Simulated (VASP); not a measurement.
Here is a VASP 6.6.1 calculation.

Contents of INCAR:

```
PREC = Accurate
ENCUT = 500
EDIFF = 1E-6
ISMEAR = -1
SIGMA = 0.05
LREAL = F
LASPH = T
NELM = 120
ALGO = Normal
ISIF = 2
LWAVE = F
LCHARG = F
GGA = CA
NBANDS = 28
GGA_COMPAT = F
```

The input KPOINTS:

```
regular mesh
0
Gamma
  5 5 5
```

The input POSCAR:

```
Hf
1.0
    4.3533028351      0.0000000000      0.0000000000
    0.0000000000      4.3533028351      0.0000000000
    0.0000000000      0.0000000000      4.3533028351
Hf
4
Direct
    0.0000000000      0.0000000000      0.0000000000
    0.0000000000      0.5000000000      0.5000000000
    0.5000000000      0.0000000000      0.5000000000
    0.5000000000      0.5000000000      0.0000000000
```

Potentials or basis: VASP PAW LDA potentials, release 64 (Hf_pv).

Command:

```sh
$ cat potpaw_LDA.64/Hf_pv/POTCAR > POTCAR
$ mpirun -np 1 vasp_std > vasp.out
```

Q: Estimate the band gap on the k mesh.

A: Zero (bands 20 and 21 overlap by 1.70 eV).

Q: Estimate the pressure.

A: 0.1 GPa.

Caveat: spin-orbit coupling is left out, which moves the levels of the heavy elements.

Cost: the LDA single point behind this (4 atoms in its input) needed 12 s of wall time on one MPI rank of Intel Xeon 8481C. The host was shared with other jobs.
